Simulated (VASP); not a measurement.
# TiO2 (R-3m) in VASP: single point with LDA

Aim: the single point of TiO2 with LDA.

Program: VASP 6.6.1. These are calculated values, not measurements. Logs are shortened: lines on timing, memory, paths and dates and some standing lists are left out, and cuts for length are marked.

## 1. The cell of the first run

It takes space group R-3m (No. 166, trigonal). The conventional cell has a = 2.995 Å, b = 2.995 Å, c = 20.945 Å, α = 90.00°, β = 90.00°, γ = 120.00°. Ti (site symmetry -3m) has 6 O at 1.98 Å within 2.6 Å. Within 2.6 Å of O (site symmetry 3m) lie 3 Ti at 1.98 Å and 3 O at 2.60 Å.

## 2. Single point, LDA

INCAR reads:

```
ALGO = Normal
EDIFF = 1E-6
ENCUT = 600
GGA_COMPAT = F
ISIF = 2
ISMEAR = 0
LASPH = T
LCHARG = F
LREAL = F
LWAVE = F
NBANDS = 19
NELM = 120
PREC = Accurate
SIGMA = 0.01
```

KPOINTS reads:

```
k-points
0
Gamma
  6 6 6
```

POSCAR reads:

```
TiO2
1.0
    1.4973310000      0.8644850000      6.9815440000
   -1.4973310000      0.8644850000      6.9815440000
    0.0000000000     -1.7289690000      6.9815440000
Ti O
1 2
Direct
    0.0000000000      0.0000000000      0.0000000000
    0.6204670000      0.6204670000      0.6204670000
    0.3795330000      0.3795330000      0.3795330000
```

Potentials or basis: VASP PAW LDA potentials, release 64 (Ti_sv, O).

Launch:

```
$ cat potpaw_LDA.64/Ti_sv/POTCAR potpaw_LDA.64/O/POTCAR > POTCAR
$ mpirun -np 1 vasp_std > vasp.out
```

OUTCAR:

```text
EDIFF = 1E-6
   ENCUT = 600
   ISIF = 2
   ISMEAR = 0
   LASPH = T
   LREAL = F
   NELM = 120
   PREC = Accurate

 ion  position               nearest neighbor table
   1  0.000  0.000  0.000-   2 1.98   2 1.98   3 1.98   3 1.98   2 1.98   3 1.98
   2  0.620  0.620  0.620-   1 1.98   1 1.98   1 1.98
   3  0.380  0.380  0.380-   1 1.98   1 1.98   1 1.98

  LATTYP: Found a trigonal (rhomboedric) cell.
 ALAT       =     7.1924468064
 COS(alpha) =     0.9133212835

  Lattice vectors:

 A1 = (   1.4973310000,   0.8644850000,   6.9815440000)
 A2 = (  -1.4973310000,   0.8644850000,   6.9815440000)
 A3 = (   0.0000000000,  -1.7289690000,   6.9815440000)

Analysis of symmetry for initial positions (statically):
=====================================================================
 Subroutine PRICEL returns:
 Original cell was already a primitive cell.

 Routine SETGRP: Setting up the symmetry group for a
 trigonal (rhombohedral) supercell.

 Subroutine GETGRP returns: Found 12 space group operations
 (whereof 12 operations were pure point group operations)
 out of a pool of 12 trial point group operations.

The static configuration has the point symmetry D_3d.

Analysis of symmetry for dynamics (positions and initial velocities):
=====================================================================
 Subroutine PRICEL returns:
 Original cell was already a primitive cell.

 Routine SETGRP: Setting up the symmetry group for a
 trigonal (rhombohedral) supercell.

 Subroutine GETGRP returns: Found 12 space group operations
 (whereof 12 operations were pure point group operations)
 out of a pool of 12 trial point group operations.

The dynamic configuration has the point symmetry D_3d.

 Subroutine INISYM returns: Found 12 space group operations
 (whereof 12 operations are pure point group operations),
 and found     1 'primitive' translations

----------------------------------------------------------------------------------------

                                     Primitive cell

  volume of cell :      54.2223

[... 83 lines left out ...]
   ICHARG =      2    charge: 1-file 2-atom 10-const
   ISPIN  =      1    spin polarized calculation?
   LNONCOLLINEAR =      F non collinear calculations
   LSORBIT =      F    spin-orbit coupling
   LASPH  =      T    aspherical Exc in radial PAW
   ENCUT  =  600.0 eV  44.10 Ry    6.64 a.u.  14.37 14.37 14.37*2*pi/ulx,y,z
   NELM   =    120;   NELMIN=  2; NELMDL= -5     # of ELM steps
   EDIFF  = 0.1E-05   stopping-criterion for ELM
   LREAL  =      F    real-space projection
   EDIFFG = 0.1E-04   stopping-criterion for IOM
   NSW    =      0    number of steps for IOM
   IBRION =     -1    ionic relax: 0-MD 1-quasi-New 2-CG
   NFREE  =      0    steps in history (QN), initial steepest desc. (CG)
   ISIF   =      2    stress and relaxation
   ISYM   =      2    0-nonsym 1-usesym 2-fastsym
   POTIM  = 0.5000    time-step for ionic-motion
   TEBEG  =    0.0;   TEEND  =   0.0 temperature during run
   PSTRESS=    0.0 pullay stress
   NELECT =      24.0000    total number of electrons
   NUPDOWN=      -1.0000    fix difference up-down
   EMIN   =  10.00;   EMAX   =-10.00  energy-range for DOS
   EFERMI =   0.00;   METHOD = LEGACY
   ISMEAR =     0;   SIGMA  =   0.01  broadening in eV -4-tet -1-fermi 0-gaus
   EFERMI_NEDOS =   21; number of points for ismear=-14 and -15
   IALGO  =     38    algorithm
   IMIX   =      4    mixing-type and parameters
     AMIX     =   0.40;   BMIX     =  1.00
     AMIX_MAG =   1.60;   BMIX_MAG =  1.00
  volume/ion in A,a.u.               =      18.07       121.97
  Fermi-wavevector in a.u.,A,eV,Ry     =   1.247630  2.357680 21.178580  1.556582
  Thomas-Fermi vector in A             =   2.381754
   LORBIT       =      0    0 simple, 1 ext, 2 COOP (PROOUT), +10 PAW based schemes
   GGA     = CA    functional components
   LHFCALC =     F    Hartree Fock is set to
   AEXX    =    0.0000 exact exchange contribution
   IVDW    =     0    specifies the selected vdW correction
   LEPSILON=     F    determine dielectric tensor
   LRPA    =     F    only Hartree local field effects (RPA)
 non-spin polarized calculation
 Gauss-broadening in eV      SIGMA  =   0.01
  energy-cutoff  :      600.00
  volume of cell :       54.22
 maximum number of plane-waves:      1840
 NGX is ok and might be reduce to    60

 number of electron      23.9999998 magnetization

 Free energy of the ion-electron system (eV)
  ---------------------------------------------------
  ext. energy  EPLUGINS =         0.00000000
  ---------------------------------------------------
  free energy    TOTEN  =       -28.78080382 eV

  energy without entropy =      -28.78080382  energy(sigma->0) =      -28.78080382

 E-fermi :  -1.2666     XC(G=0):  -8.0533

 val. band max:       -1.4251308253   @ k =  -0.1667   0.1667   0.0000
 cond. band min:       1.1762763388   @ k =   0.1667   0.1667   0.1667
 fundamental gap:      2.6014071641
 Fermi energy:        -1.2665501846

 k-point     1 :       0.0000    0.0000    0.0000
  band No.  band energies     occupation
      1     -57.0716      2.00000
      2     -33.7197      2.00000
      3     -33.4517      2.00000
      4     -33.4516      2.00000
      5     -18.5105      2.00000
      6     -16.6957      2.00000
[... 505 lines left out ...]
      6     -17.0271      2.00000
[... 11 lines left out ...]
     18       9.9033      0.00000
     19      11.5053      0.00000

 [... further k-points ...]

------------------------ aborting loop because EDIFF is reached ----------------------------------------

  FORCE on cell =-STRESS in cart. coord.  units (eV):
  Direction    XX          YY          ZZ          XY          YZ          ZX
  --------------------------------------------------------------------------------------
  -------------------------------------------------------------------------------------
  Total       -2.7963863     -2.7963877     -1.5579711      0.0000000     -0.0000001      0.0000000
  in kB      -82.6285082    -82.6285485    -46.0354235      0.0000000     -0.0000022      0.0000000
  external PRESSURE =     -70.4308267 kB  Pullay stress =       0.0000000 kB

 VOLUME and BASIS-vectors are now :
 -----------------------------------------------------------------------------
  energy-cutoff  :      600.00
  volume of cell :       54.22
      direct lattice vectors                 reciprocal lattice vectors
     1.497331000  0.864485000  6.981544000     0.333927502  0.192793086  0.047744921
    -1.497331000  0.864485000  6.981544000    -0.333927502  0.192793086  0.047744921
     0.000000000 -1.728969000  6.981544000     0.000000000 -0.385586172  0.047744949

 POSITION                                       TOTAL-FORCE (eV/Angst)
 -----------------------------------------------------------------------------------
      0.00000      0.00000      0.00000        -0.000000     -0.000000     -0.000000
      0.00000      0.00000     12.99545         0.000000      0.000000      0.756212
      0.00000      0.00000      7.94918         0.000000     -0.000000     -0.756212
 -----------------------------------------------------------------------------------
    total drift:                               -0.000000      0.000000      0.000000

  FREE ENERGIE OF THE ION-ELECTRON SYSTEM (eV)
  ---------------------------------------------------
  free  energy   TOTEN  =       -28.7808038155 eV

  energy  without entropy=      -28.7808038155  energy(sigma->0) =      -28.78080382
```

OSZICAR:

```text
N       E                     dE             d eps       ncg     rms          rms(c)
DAV:   1     0.278696651538E+03    0.27870E+03   -0.13533E+04  1216   0.144E+03
DAV:   2    -0.959889860818E+01   -0.28830E+03   -0.27418E+03  1441   0.388E+02
DAV:   3    -0.355742953466E+02   -0.25975E+02   -0.25802E+02  1362   0.128E+02
DAV:   4    -0.369729147552E+02   -0.13986E+01   -0.13966E+01  1907   0.259E+01
DAV:   5    -0.369903959178E+02   -0.17481E-01   -0.17480E-01  1357   0.299E+00    0.214E+01
DAV:   6    -0.297922489754E+02    0.71981E+01   -0.43702E+01  1472   0.752E+01    0.101E+01
DAV:   7    -0.290374971786E+02    0.75475E+00   -0.12623E+01  1355   0.317E+01    0.685E+00
DAV:   8    -0.287871503619E+02    0.25035E+00   -0.11954E+00  1267   0.123E+01    0.200E+00
DAV:   9    -0.288247728980E+02   -0.37623E-01   -0.26270E-01  1529   0.448E+00    0.199E+00
DAV:  10    -0.287841490361E+02    0.40624E-01   -0.15420E-01  1273   0.419E+00    0.680E-01
DAV:  11    -0.287803460930E+02    0.38029E-02   -0.18844E-02  1419   0.159E+00    0.121E-01
DAV:  12    -0.287804210426E+02   -0.74950E-04   -0.16220E-03  1326   0.492E-01    0.791E-02
DAV:  13    -0.287807734035E+02   -0.35236E-03   -0.54764E-04  1240   0.168E-01    0.594E-02
DAV:  14    -0.287808129004E+02   -0.39497E-04   -0.40346E-04  1377   0.203E-01    0.374E-02
DAV:  15    -0.287808050886E+02    0.78118E-05   -0.11381E-04  1476   0.114E-01    0.131E-02
DAV:  16    -0.287808039774E+02    0.11112E-05   -0.13750E-05  1378   0.372E-02    0.506E-03
DAV:  17    -0.287808038155E+02    0.16192E-06   -0.12553E-06   909   0.126E-02
   1 F= -.28780804E+02 E0= -.28780804E+02  d E =-.953978-113
```

stdout:

```text
POSCAR found type information on POSCAR TiO
 POSCAR found :  2 types and       3 ions
 scaLAPACK will be used
 LDA part: xc-table for (Slater(with rela. corr.)+CA(PZ))
 , standard interpolation
 POSCAR, INCAR and KPOINTS ok, starting setup
 FFT: planning ... GRIDC
 FFT: planning ... GRID_SOFT
 FFT: planning ... GRID
 WAVECAR not read
 entering main loop
```

Run time: 3.7 min. Hardware: 1 thread of Intel Xeon (Emerald Rapids), shared host; peak memory 0.38 GiB.

What came out:

- Free energy: -28.7808 eV
- Pressure: -7.0 GPa
- Largest force: 0.756 eV/Å
- Band gap on the k mesh: 2.60 eV (least direct gap 2.77 eV)

Forces on the atoms (eV/Å):
```
Ti   0.000  0.000  0.000
O    0.000  0.000  0.756
O    0.000  0.000 -0.756
```

Caveat: the cell stands under tension.
